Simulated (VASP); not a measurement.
# Y2LuN3 (P-3m1) in VASP: relaxation of cell and atoms with PBE

Aim: the relaxation of cell and atoms of Y2LuN3 with PBE.

Program: VASP 6.6.1. These are calculated values, not measurements. Logs are shortened: lines on timing, memory, paths and dates and some standing lists are left out, and cuts for length are marked.

## (1) The cell of the first run

Symmetry: P-3m1, No. 164, trigonal system. Conventional cell: a = 3.436 Å, b = 3.436 Å, c = 8.409 Å, α = 90.00°, β = 90.00°, γ = 120.00°. Y (site symmetry 3m) has 6 N at 2.44 Å within 3.2 Å. Within 3.2 Å of Lu (site symmetry -3m) lie 6 N at 2.40 Å. Within 3.2 Å of N (site symmetry 3m) lie 3 Lu at 2.40 Å and 3 Y at 2.44 Å. N (site symmetry -3m) has 6 Y at 2.44 Å within 3.2 Å.

The cell was generated, and may not be a known phase.

## (2) Relaxation of cell and atoms, PBE

The input, INCAR:

```
PREC = Accurate ; ENCUT = 600
EDIFF = 1E-6 ; ISMEAR = 0
SIGMA = 0.01 ; LREAL = F
LASPH = T ; NELM = 100
ALGO = Normal ; ISIF = 3
LWAVE = F ; LCHARG = F
GGA = PE ; IBRION = 2
NSW = 100 ; EDIFFG = -0.01
```

The input, KPOINTS:

```
regular mesh
0
Gamma
  12 12 4
```

The input, POSCAR:

```
Y2LuN3
1.0
    3.4364444632      0.0000000000      0.0000000000
   -1.7182222316      2.9760482038      0.0000000000
    0.0000000000      0.0000000000      8.4092487313
Y Lu N
2 1 3
Direct
    0.3333333333      0.6666666667      0.6690051204
    0.6666666667      0.3333333333      0.3309948796
    0.0000000000      0.0000000000      0.0000000000
    0.3333333333      0.6666666667      0.1615922031
    0.6666666667      0.3333333333      0.8384077969
    0.0000000000      0.0000000000      0.5000000000
```

Potentials or basis: VASP PAW PBE potentials, release 64 (Y_sv, Lu, N).

Started as:

```sh
$ cat potpaw_PBE.64/Y_sv/POTCAR potpaw_PBE.64/Lu/POTCAR potpaw_PBE.64/N/POTCAR > POTCAR
$ mpirun -np 1 vasp_std > vasp.out
```

OUTCAR:

```text
PREC = Accurate
   ENCUT = 600
   EDIFF = 1E-6
   ISMEAR = 0
   LREAL = F
   LASPH = T
   NELM = 100
   ISIF = 3
   GGA = PE
   IBRION = 2
   NSW = 100
   EDIFFG = -0.01

 ion  position               nearest neighbor table
   1  0.333  0.667  0.669-   6 2.44   6 2.44   6 2.44   5 2.44   5 2.44   5 2.44   3 3.42   3 3.42
                             3 3.42   2 3.47   2 3.47   2 3.47
   2  0.667  0.333  0.331-   6 2.44   6 2.44   6 2.44   4 2.44   4 2.44   4 2.44   3 3.42   3 3.42
                             3 3.42   1 3.47   1 3.47   1 3.47
   3  0.000  0.000  0.000-   4 2.40   5 2.40   4 2.40   5 2.40   5 2.40   4 2.40   1 3.42   2 3.42
                             1 3.42   2 3.42   1 3.42   2 3.42
   4  0.333  0.667  0.162-   3 2.40   3 2.40   3 2.40   2 2.44   2 2.44   2 2.44
   5  0.667  0.333  0.838-   3 2.40   3 2.40   3 2.40   1 2.44   1 2.44   1 2.44
   6  0.000  0.000  0.500-   1 2.44   2 2.44   1 2.44   2 2.44   2 2.44   1 2.44

  LATTYP: Found a hexagonal cell.
 ALAT       =     3.4364444632
 C/A-ratio  =     2.4470783164

  Lattice vectors:

 A1 = (   3.4364444632,   0.0000000000,   0.0000000000)
 A2 = (  -1.7182222316,   2.9760482038,   0.0000000000)
 A3 = (   0.0000000000,   0.0000000000,   8.4092487313)

Analysis of symmetry for initial positions (statically):
=====================================================================
 Subroutine PRICEL returns:
 Original cell was already a primitive cell.

 Routine SETGRP: Setting up the symmetry group for a
 hexagonal supercell.

 Subroutine GETGRP returns: Found 12 space group operations
 (whereof 12 operations were pure point group operations)
 out of a pool of 24 trial point group operations.

The static configuration has the point symmetry D_3d.

Analysis of symmetry for dynamics (positions and initial velocities):
=====================================================================
 Subroutine PRICEL returns:
 Original cell was already a primitive cell.

 Routine SETGRP: Setting up the symmetry group for a
 hexagonal supercell.

 Subroutine GETGRP returns: Found 12 space group operations
 (whereof 12 operations were pure point group operations)
 out of a pool of 24 trial point group operations.

The dynamic configuration has the point symmetry D_3d.

 Subroutine INISYM returns: Found 12 space group operations
 (whereof 12 operations are pure point group operations),
 and found     1 'primitive' translations

----------------------------------------------------------------------------------------

                                     Primitive cell

  volume of cell :      86.0016

  direct lattice vectors                    reciprocal lattice vectors
     3.436444463  0.000000000  0.000000000     0.290998446  0.168008031  0.000000000
    -1.718222232  2.976048204  0.000000000     0.000000000  0.336016063  0.000000000
     0.000000000  0.000000000  8.409248731     0.000000000  0.000000000  0.118916687

  length of vectors
     3.436444463  3.436444463  8.409248731     0.336016063  0.336016063  0.118916687

  position of ions in fractional coordinates (direct lattice)
     0.333333333  0.666666667  0.669005120
     0.666666667  0.333333333  0.330994880
     0.000000000  0.000000000  0.000000000
     0.333333333  0.666666667  0.161592203
     0.666666667  0.333333333  0.838407797
     0.000000000  0.000000000  0.500000000

  ion indices of the primitive-cell ions
   primitive index   ion index
                 1           1
                 2           2
                 3           3
                 4           4
                 5           5
                 6           6

----------------------------------------------------------------------------------------

 KPOINTS: regular mesh

Automatic generation of k-mesh.
 Grid dimensions read from file:
 generate k-points for:   12   12    4

 Generating k-lattice:

  Cartesian coordinates                     Fractional coordinates (reciprocal lattice)
     0.024249871  0.014000669  0.000000000     0.083333333  0.000000000  0.000000000
     0.000000000  0.028001339  0.000000000     0.000000000  0.083333333  0.000000000
     0.000000000  0.000000000  0.029729172     0.000000000  0.000000000  0.250000000

  Length of vectors
     0.028001339  0.028001339  0.029729172

  Shift w.r.t. Gamma in fractional coordinates (k-lattice)
     0.000000000  0.000000000  0.000000000

 Subroutine IBZKPT returns following result:
 ===========================================

 Found     69 irreducible k-points:

 Following reciprocal coordinates:
            Coordinates               Weight
  0.000000  0.000000  0.000000      1.000000
  0.083333 -0.000000  0.000000      6.000000
  0.166667 -0.000000  0.000000      6.000000
  0.250000 -0.000000  0.000000      6.000000
  0.333333 -0.000000  0.000000      6.000000
  0.416667 -0.000000  0.000000      6.000000
[... 16 lines left out ...]
  0.166667 -0.000000  0.250000      6.000000
  0.000000  0.166667  0.250000      6.000000
 [... further k-points ...]
   k-points           NKPTS =     69   k-points in BZ     NKDIM =     69   number of bands    NBANDS=     37
   number of dos      NEDOS =    301   number of ions     NIONS =      6
   total plane-waves  NPLWV =  54880
   dimension x,y,z NGX =    28 NGY =   28 NGZ =   70
   dimension x,y,z NGXF=    56 NGYF=   56 NGZF=  140
   ions per type =               2   1   3
   NGX,Y,Z   is equivalent  to a cutoff of  13.55, 13.55, 13.84 a.u.
   NGXF,Y,Z  is equivalent  to a cutoff of  27.09, 27.09, 27.68 a.u.
 SYSTEM =  unknown system
   PREC   = accura    normal or accurate (medium, high low for compatibility)
   ISTART =      0    job   : 0-new  1-cont  2-samecut
   ICHARG =      2    charge: 1-file 2-atom 10-const
   ISPIN  =      1    spin polarized calculation?
   LNONCOLLINEAR =      F non collinear calculations
   LSORBIT =      F    spin-orbit coupling
   LASPH  =      T    aspherical Exc in radial PAW
   ENCUT  =  600.0 eV  44.10 Ry    6.64 a.u.   6.86  6.86 16.80*2*pi/ulx,y,z
   NELM   =    100;   NELMIN=  2; NELMDL= -5     # of ELM steps
   EDIFF  = 0.1E-05   stopping-criterion for ELM
   LREAL  =      F    real-space projection
   EDIFFG = -.1E-01   stopping-criterion for IOM
   NSW    =    100    number of steps for IOM
   IBRION =      2    ionic relax: 0-MD 1-quasi-New 2-CG
   NFREE  =      1    steps in history (QN), initial steepest desc. (CG)
   ISIF   =      3    stress and relaxation
   ISYM   =      2    0-nonsym 1-usesym 2-fastsym
   POTIM  = 0.5000    time-step for ionic-motion
   TEBEG  =    0.0;   TEEND  =   0.0 temperature during run
   PSTRESS=    0.0 pullay stress
   NELECT =      62.0000    total number of electrons
   NUPDOWN=      -1.0000    fix difference up-down
   EMIN   =  10.00;   EMAX   =-10.00  energy-range for DOS
   EFERMI =   0.00;   METHOD = LEGACY
   ISMEAR =     0;   SIGMA  =   0.01  broadening in eV -4-tet -1-fermi 0-gaus
   EFERMI_NEDOS =   21; number of points for ismear=-14 and -15
   IALGO  =     38    algorithm
   IMIX   =      4    mixing-type and parameters
     AMIX     =   0.40;   BMIX     =  1.00
     AMIX_MAG =   1.60;   BMIX_MAG =  1.00
  volume/ion in A,a.u.               =      14.33        96.73
  Fermi-wavevector in a.u.,A,eV,Ry     =   1.467923  2.773972 29.317800  2.154797
  Thomas-Fermi vector in A             =   2.583482
   LORBIT       =      0    0 simple, 1 ext, 2 COOP (PROOUT), +10 PAW based schemes
   GGA     = PE    functional components
   LHFCALC =     F    Hartree Fock is set to
   AEXX    =    0.0000 exact exchange contribution
   IVDW    =     0    specifies the selected vdW correction
   LEPSILON=     F    determine dielectric tensor
   LRPA    =     F    only Hartree local field effects (RPA)
 conjugate gradient relaxation of ions
 non-spin polarized calculation
 Gauss-broadening in eV      SIGMA  =   0.01
  energy-cutoff  :      600.00
  volume of cell :       86.00
 maximum number of plane-waves:      2898
   NGX = 13   NGY = 13   NGZ = 33

--------------------------------------- Ionic step        1  -------------------------------------------

 number of electron      62.0000001 magnetization

 Free energy of the ion-electron system (eV)
  ---------------------------------------------------
  ext. energy  EPLUGINS =         0.00000000
  ---------------------------------------------------
  free energy    TOTEN  =       -52.83496105 eV

  energy without entropy =      -52.83496105  energy(sigma->0) =      -52.83496105

------------------------ aborting loop because EDIFF is reached ----------------------------------------

  FORCE on cell =-STRESS in cart. coord.  units (eV):
  Direction    XX          YY          ZZ          XY          YZ          ZX
  --------------------------------------------------------------------------------------
  -------------------------------------------------------------------------------------
  Total       -0.0514446     -0.0514446      0.1053505      0.0000000      0.0000000     -0.0000000
  in kB       -0.9583933     -0.9583933      1.9626397      0.0000000      0.0000000     -0.0000000
  external PRESSURE =       0.0152844 kB  Pullay stress =       0.0000000 kB
[... 265 lines left out ...]
  energy  without entropy=      -52.8353798033  energy(sigma->0) =      -52.83537980

--------------------------------------- Ionic step        8  -------------------------------------------

 number of electron      62.0000002 magnetization

 Free energy of the ion-electron system (eV)
  ---------------------------------------------------
  ext. energy  EPLUGINS =         0.00000000
  ---------------------------------------------------
  free energy    TOTEN  =       -52.83538832 eV

  energy without entropy =      -52.83538832  energy(sigma->0) =      -52.83538832

 E-fermi :   3.9772     XC(G=0): -11.5987

 val. band max:        3.9253966663   @ k =   0.0000   0.0000   0.0000
 cond. band min:       4.0316384821   @ k =   0.5000  -0.0000   0.0000
 fundamental gap:      0.1062418158
 Fermi energy:         3.9771720470

 k-point     1 :       0.0000    0.0000    0.0000
  band No.  band energies     occupation
      1     -50.5524      2.00000
      2     -36.9880      2.00000
      3     -36.9302      2.00000
      4     -21.4404      2.00000
      5     -21.0722      2.00000
      6     -21.0722      2.00000
[... 949 lines left out ...]
     36       8.3773      0.00000
     37       8.4449      0.00000

 [... further k-points ...]

------------------------ aborting loop because EDIFF is reached ----------------------------------------

  FORCE on cell =-STRESS in cart. coord.  units (eV):
  Direction    XX          YY          ZZ          XY          YZ          ZX
  --------------------------------------------------------------------------------------
  -------------------------------------------------------------------------------------
  Total        0.0243681      0.0243681      0.0116396      0.0000000      0.0000000      0.0000000
  in kB        0.4537412      0.4537412      0.2167330      0.0000000      0.0000000      0.0000000
  external PRESSURE =       0.3747385 kB  Pullay stress =       0.0000000 kB
[... 21 lines left out ...]
  FREE ENERGIE OF THE ION-ELECTRON SYSTEM (eV)
  ---------------------------------------------------
  free  energy   TOTEN  =       -52.8353883247 eV

  energy  without entropy=      -52.8353883247  energy(sigma->0) =      -52.83538832

 reached required accuracy - stopping structural energy minimisation
```

Run time: 12 min. Hardware: 1 thread of Intel Xeon 6975P-C (Granite Rapids), shared host; peak memory 0.44 GiB.

What came out:

- Free energy: -52.8354 eV
- Relaxed volume: 14.34 Å³/atom
- Relaxed cell: a = 3.436 Å, b = 3.436 Å, c = 8.418 Å, α = 90.00°, β = 90.00°, γ = 120.00°
- Space group after relaxing (to 0.1 Å): P-3m1 (No. 164)
- Energy gained by relaxing: 0.1 meV/atom
- Ionic steps: 8
- Pressure after relaxing: 0.0 GPa
- Band gap on the k mesh: 0.11 eV (least direct gap 0.60 eV)

Forces on the atoms (eV/Å):
```
Y    0.000  0.000  0.000
Y    0.000  0.000  0.000
Lu   0.000  0.000  0.000
N    0.000  0.000  0.002
N    0.000  0.000 -0.002
N    0.000  0.000  0.000
```

Step by step:
```csv
step,energy change (eV),largest force (eV/Å),pressure (GPa),volume (Å³)
1,0.0000,0.0707,0.00,86.00
2,-0.0003,0.0256,0.07,86.00
3,-0.0004,0.0304,0.08,86.00
4,-0.0004,0.0020,-0.07,86.09
5,-0.0004,0.0073,-0.08,86.08
6,-0.0004,0.0104,-0.07,86.07
7,-0.0004,0.0105,0.02,86.02
8,-0.0004,0.0021,0.04,86.04
```

Final structure:
```cif
data_structure
_symmetry_space_group_name_H-M 'P 1'
_symmetry_Int_Tables_number 1
_cell_length_a 3.4356
_cell_length_b 3.4356
_cell_length_c 8.4177
_cell_angle_alpha 90.000
_cell_angle_beta 90.000
_cell_angle_gamma 120.000
_cell_volume 86.04
loop_
_atom_site_label
_atom_site_type_symbol
_atom_site_fract_x
_atom_site_fract_y
_atom_site_fract_z
_atom_site_occupancy
Y1 Y 0.33333 0.66667 0.66888 1
Y2 Y 0.66667 0.33333 0.33112 1
Lu1 Lu 0.00000 0.00000 0.00000 1
N1 N 0.33333 0.66667 0.16219 1
N2 N 0.66667 0.33333 0.83781 1
N3 N 0.00000 0.00000 0.50000 1
```

Caveat: semilocal functionals underestimate gaps, and a narrow one can read as zero; spin-orbit coupling is left out, which moves the levels of the heavy elements. A k mesh can miss the band edges.
